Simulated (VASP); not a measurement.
Set up this calculation in VASP 6.6.1, as the native input.

| Property | Result |
| --- | --- |
| Task | single point |
| Functional | PBE |
| Potentials or basis | VASP PAW PBE potentials, release 64 (Mg, Zn, O) |
| Cutoff | 520 eV |
| k mesh | 12 × 12 × 12 |
| Occupations | gaussian, width 0.02 eV |
| Spin | no spin polarisation |
| Dipole correction | no |
| Further INCAR settings | ALGO = Normal; EDIFF = 1e-06; NBANDS = 26 |

The structure of Mg2ZnO3 lies in POSCAR:

```
Mg2ZnO3
1.0
   -1.6372147000      1.6372147000      6.8576536000
    1.6372147000     -1.6372147000      6.8576536000
    1.6372147000      1.6372147000     -6.8576536000
Mg Zn O
2 1 3
Direct
    0.6663030000      0.6663030000      0.0000000000
    0.3336970000      0.3336970000      0.0000000000
    0.0000000000      0.0000000000      0.0000000000
    0.5845210000      0.0845210000      0.5000000000
    0.2500000000      0.7500000000      0.5000000000
    0.9154790000      0.4154790000      0.5000000000
```

These files were run (other wordings do the same):

INCAR

```
ALGO = Normal
EDIFF = 1E-6
ENCUT = 520
GGA = PE
ISIF = 2
ISMEAR = 0
LASPH = T
LCHARG = F
LREAL = F
LWAVE = F
NBANDS = 26
NELM = 100
PREC = Accurate
SIGMA = 0.02
```

KPOINTS

```
k-points
0
Gamma
  12 12 12
```

Potentials or basis: VASP PAW PBE potentials, release 64 (Mg, Zn, O).

Command:

```bash
$ cat potpaw_PBE.64/Mg/POTCAR potpaw_PBE.64/Zn/POTCAR potpaw_PBE.64/O/POTCAR > POTCAR
$ mpirun -np 1 vasp_std > vasp.out
```

It gave:

The pressure is 0.0 GPa and the largest force is 0.070 eV/Å. The band gap on the k mesh is 2.23 eV.

Wall time 27 min on 1 thread of Intel Xeon 8259CL (shared host), peak memory 0.61 GiB.
